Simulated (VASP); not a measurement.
# CdTeH in VASP: notebook, part 3 of 3

VASP 6.6.1. The steps go on from the part before.

### Step 5. Single point, PBE

INCAR reads:

```
SYSTEM = CdTeH
  PREC = Accurate
  ENCUT = 400
  EDIFF = 1E-6
  ISMEAR = 0
  SIGMA = 0.05
  LREAL = .False.
  LASPH = .True.
  NELM = 120
  ALGO = Normal
  ISIF = 2
  LWAVE = .False.
  LCHARG = .False.
  LDIPOL = .True.
  IDIPOL = 3
  DIPOL = 0.5 0.5 0.341
  GGA = PE
  NBANDS = 28
  GGA_COMPAT = .False.
  NELMDL = -8
```

KPOINTS reads:

```
Automatic mesh
0
Gamma
  6 6 1
  0 0 0
```

POSCAR reads:

```
CdTeH
1.0
    4.6794578624      0.0000000000      0.0000000000
   -2.3397289312      4.0525293848      0.0000000000
    0.0000000000      0.0000000000     22.5807281007
Te Cd H
2 2 2
Direct
    0.0000000000      0.0000000000      0.1771422065
    0.3333333333      0.6666666667      0.3590151309
    0.3333333333      0.6666666667      0.2194433374
    0.6666666667      0.3333333333      0.3800022773
    0.5744403150      0.4255596850      0.4566162816
    0.7588930183      0.2411069817      0.4566162816
```

Potentials or basis: VASP PAW PBE potentials, release 64 (Te, Cd, H).

Run with:

```console
$ cat potpaw_PBE.64/Te/POTCAR potpaw_PBE.64/Cd/POTCAR potpaw_PBE.64/H/POTCAR > POTCAR
$ mpirun -np 1 vasp_std > vasp.out
```

OUTCAR:

```text
SYSTEM = CdTeH
   PREC = Accurate
   ENCUT = 400
   EDIFF = 1E-6
   ISMEAR = 0
   LREAL = .False.
   LASPH = .True.
   NELM = 120
   ISIF = 2
   GGA = PE
   NELMDL = -8

 ion  position               nearest neighbor table
   1  0.000  0.000  0.177-   3 2.87   3 2.87   3 2.87
   2  0.333  0.667  0.359-   4 2.74   4 2.74   4 2.74   3 3.15
   3  0.333  0.667  0.219-   1 2.87   1 2.87   1 2.87   2 3.15
   4  0.667  0.333  0.380-   6 1.88   5 1.88   2 2.74   2 2.74   2 2.74
   5  0.574  0.426  0.457-   4 1.88
   6  0.759  0.241  0.457-   4 1.88

  LATTYP: Found a hexagonal cell.
 ALAT       =     4.6794578624
 C/A-ratio  =     4.8255008945

  Lattice vectors:

 A1 = (   4.6794578624,   0.0000000000,   0.0000000000)
 A2 = (  -2.3397289312,   4.0525293848,   0.0000000000)
 A3 = (   0.0000000000,   0.0000000000,  22.5807281007)

Analysis of symmetry for initial positions (statically):
=====================================================================
 Subroutine PRICEL returns:
 Original cell was already a primitive cell.

 Routine SETGRP: Setting up the symmetry group for a
 hexagonal supercell.

 Subroutine GETGRP returns: Found  2 space group operations
 (whereof  2 operations were pure point group operations)
 out of a pool of 24 trial point group operations.

The static configuration has the point symmetry C_1h.

Analysis of symmetry for dynamics (positions and initial velocities):
=====================================================================
 Subroutine PRICEL returns:
 Original cell was already a primitive cell.

 Routine SETGRP: Setting up the symmetry group for a
 hexagonal supercell.

 Subroutine GETGRP returns: Found  2 space group operations
 (whereof  2 operations were pure point group operations)
 out of a pool of 24 trial point group operations.

The dynamic configuration has the point symmetry C_1h.

 Subroutine INISYM returns: Found  2 space group operations
 (whereof  2 operations are pure point group operations),
 and found     1 'primitive' translations

----------------------------------------------------------------------------------------

                                     Primitive cell

  volume of cell :     428.2128

  direct lattice vectors                    reciprocal lattice vectors
     4.679457862  0.000000000  0.000000000     0.213699969  0.123379735  0.000000000
    -2.339728931  4.052529385  0.000000000     0.000000000  0.246759469  0.000000000
     0.000000000  0.000000000 22.580728101     0.000000000  0.000000000  0.044285552

  length of vectors
     4.679457862  4.679457862 22.580728101     0.246759469  0.246759469  0.044285552

  position of ions in fractional coordinates (direct lattice)
     0.000000000  0.000000000  0.177142207
     0.333333333  0.666666667  0.359015131
     0.333333333  0.666666667  0.219443337
     0.666666667  0.333333333  0.380002277
     0.574440315  0.425559685  0.456616282
     0.758893018  0.241106982  0.456616282

  ion indices of the primitive-cell ions
   primitive index   ion index
                 1           1
                 2           2
                 3           3
                 4           4
[... 39 lines left out ...]
 -0.166667  0.333333  0.000000      4.000000
  0.333333  0.166667  0.000000      4.000000
 -0.166667  0.500000  0.000000      4.000000
  0.500000  0.333333  0.000000      4.000000
  0.333333  0.333333  0.000000      2.000000
   k-points           NKPTS =     13   k-points in BZ     NKDIM =     13   number of bands    NBANDS=     28
   number of dos      NEDOS =    301   number of ions     NIONS =      6
   total plane-waves  NPLWV = 153600
   dimension x,y,z NGX =    32 NGY =   32 NGZ =  150
   dimension x,y,z NGXF=    64 NGYF=   64 NGZF=  300
   ions per type =               2   2   2
   NGX,Y,Z   is equivalent  to a cutoff of  11.37, 11.37, 11.04 a.u.
   NGXF,Y,Z  is equivalent  to a cutoff of  22.74, 22.74, 22.09 a.u.
 SYSTEM =  CdTeH
   PREC   = accura    normal or accurate (medium, high low for compatibility)
   ISTART =      0    job   : 0-new  1-cont  2-samecut
   ICHARG =      2    charge: 1-file 2-atom 10-const
   ISPIN  =      1    spin polarized calculation?
   LNONCOLLINEAR =      F non collinear calculations
   LSORBIT =      F    spin-orbit coupling
   LASPH  =      T    aspherical Exc in radial PAW
   ENCUT  =  400.0 eV  29.40 Ry    5.42 a.u.   7.63  7.63 36.82*2*pi/ulx,y,z
   NELM   =    120;   NELMIN=  2; NELMDL= -8     # of ELM steps
   EDIFF  = 0.1E-05   stopping-criterion for ELM
   LREAL  =      F    real-space projection
   EDIFFG = 0.1E-04   stopping-criterion for IOM
   NSW    =      0    number of steps for IOM
   IBRION =     -1    ionic relax: 0-MD 1-quasi-New 2-CG
   NFREE  =      0    steps in history (QN), initial steepest desc. (CG)
   ISIF   =      2    stress and relaxation
   ISYM   =      2    0-nonsym 1-usesym 2-fastsym
   POTIM  = 0.5000    time-step for ionic-motion
   TEBEG  =    0.0;   TEEND  =   0.0 temperature during run
   PSTRESS=    0.0 pullay stress
   NELECT =      38.0000    total number of electrons
   NUPDOWN=      -1.0000    fix difference up-down
   EMIN   =  10.00;   EMAX   =-10.00  energy-range for DOS
   EFERMI =   0.00;   METHOD = LEGACY
   ISMEAR =     0;   SIGMA  =   0.05  broadening in eV -4-tet -1-fermi 0-gaus
   EFERMI_NEDOS =   21; number of points for ismear=-14 and -15
   IALGO  =     38    algorithm
   IMIX   =      4    mixing-type and parameters
     AMIX     =   0.40;   BMIX     =  1.00
     AMIX_MAG =   1.60;   BMIX_MAG =  1.00
  volume/ion in A,a.u.               =      71.37       481.62
  Fermi-wavevector in a.u.,A,eV,Ry     =   0.730213  1.379902  7.254774  0.533211
  Thomas-Fermi vector in A             =   1.822127
   LORBIT       =      0    0 simple, 1 ext, 2 COOP (PROOUT), +10 PAW based schemes
   GGA     = PE    functional components
   LHFCALC =     F    Hartree Fock is set to
   AEXX    =    0.0000 exact exchange contribution
   IVDW    =     0    specifies the selected vdW correction
   LEPSILON=     F    determine dielectric tensor
   LRPA    =     F    only Hartree local field effects (RPA)
 non-spin polarized calculation
 Gauss-broadening in eV      SIGMA  =   0.05
  energy-cutoff  :      400.00
  volume of cell :      428.21
 maximum number of plane-waves:      7831
 NGX is ok and might be reduce to    32
   NGX = 15   NGY = 15   NGZ = 73

 number of electron      38.0000018 magnetization

 dipolmoment           0.000000      0.000000     -0.195849 electrons x Angstroem

 Free energy of the ion-electron system (eV)
  ---------------------------------------------------
  ext. energy  EPLUGINS =         0.00000000
  ---------------------------------------------------
  free energy    TOTEN  =       -12.93185691 eV

  energy without entropy =      -12.92935399  energy(sigma->0) =      -12.93060545

 E-fermi :  -2.2311     XC(G=0):  -3.5605

 val. band max:       -2.3546292356   @ k =   0.5000   0.5000   0.0000
 cond. band min:      -2.2098787680   @ k =   0.0000   0.0000   0.0000
 fundamental gap:      0.1447504676
 Fermi energy:        -2.2310867988

 k-point     1 :       0.0000    0.0000    0.0000
  band No.  band energies     occupation
      1     -14.3103      2.00000
      2     -12.3823      2.00000
      3     -12.0322      2.00000
      4     -11.9132      2.00000
      5     -11.9086      2.00000
      6     -11.7903      2.00000
[... 392 lines left out ...]
     27       3.7509      0.00000
     28       3.7729      0.00000

------------------------ aborting loop because EDIFF is reached ----------------------------------------

 vacuum level on the upper side and lower side of the slab       (xc-potential included)        -1.073         0.794

  FORCE on cell =-STRESS in cart. coord.  units (eV):
  Direction    XX          YY          ZZ          XY          YZ          ZX
  --------------------------------------------------------------------------------------
  -------------------------------------------------------------------------------------
  Total       -1.5825070      0.1731164      0.4331132      1.5204145      0.3057601     -0.5295925
  in kB       -5.9210204      0.6477228      1.6205125      5.6886985      1.1440152     -1.9814940
  external PRESSURE =      -1.2175950 kB  Pullay stress =       0.0000000 kB

 VOLUME and BASIS-vectors are now :
 -----------------------------------------------------------------------------
  energy-cutoff  :      400.00
  volume of cell :      428.21
      direct lattice vectors                 reciprocal lattice vectors
     4.679457862  0.000000000  0.000000000     0.213699969  0.123379735  0.000000000
    -2.339728931  4.052529385  0.000000000     0.000000000  0.246759469  0.000000000
     0.000000000  0.000000000 22.580728101     0.000000000  0.000000000  0.044285552

 POSITION                                       TOTAL-FORCE (eV/Angst)
 -----------------------------------------------------------------------------------
      0.00000      0.00000      4.00000         0.020246     -0.011689      0.365952
     -0.00000      2.70169      8.10682         0.143588     -0.082900     -0.870154
     -0.00000      2.70169      4.95519         0.000129     -0.000075     -0.269513
      2.33973      1.35084      8.58073         0.048934     -0.028252      0.156410
      1.69237      1.72459     10.31073         1.324967     -0.764970      0.281537
      2.98708      0.97709     10.31073        -1.537863      0.887886      0.335767
 -----------------------------------------------------------------------------------
    total drift:                               -0.000025      0.000015      0.000964

  FREE ENERGIE OF THE ION-ELECTRON SYSTEM (eV)
  ---------------------------------------------------
  free  energy   TOTEN  =       -12.9318569067 eV

  energy  without entropy=      -12.9293539859  energy(sigma->0) =      -12.93060545

 vacuum level on the upper side and lower side of the slab         1.525         3.424
```

Run time: 3.9 min. Hardware: 1 thread of Intel Xeon 8481C, shared host; peak memory 0.45 GiB.

What came out:

* Free energy: -12.9319 eV
* Largest force: 1.807 eV/Å
* Band gap on the k mesh: zero (bands 19 and 20 overlap by 0.16 eV)

Forces on the atoms (eV/Å):
```
Te   0.020 -0.012  0.366
Te   0.144 -0.083 -0.870
Cd   0.000  0.000 -0.270
Cd   0.049 -0.028  0.156
H    1.325 -0.765  0.282
H   -1.538  0.888  0.336
```

Caveat: spin-orbit coupling is left out, which moves the levels of the heavy elements.

### Step 6. The runs side by side

| cell | gap on the mesh (eV) | largest force (eV/Å) |
| --- | --- | --- |
| as given, atomic positions A | 0.07 | 6.97 |
| as given, atomic positions B | none | 2.22 |
| as given, atomic positions C | none | 1.87 |
| as given, atomic positions D | none | 1.81 |

Alike in all rows: task single point; level PBE; potentials or basis VASP PAW PBE potentials, release 64 (Te, Cd, H); no spin polarisation; k mesh 6 × 6 × 1; cutoff (eV) 400; smearing gaussian 0.05 eV.

Caveats: spin-orbit coupling is left out, which moves the levels of the heavy elements.

Absolute energies hang on the potentials; compare differences alone.

The gap in the log of VASP goes by the Fermi energy; the results here count the filled bands.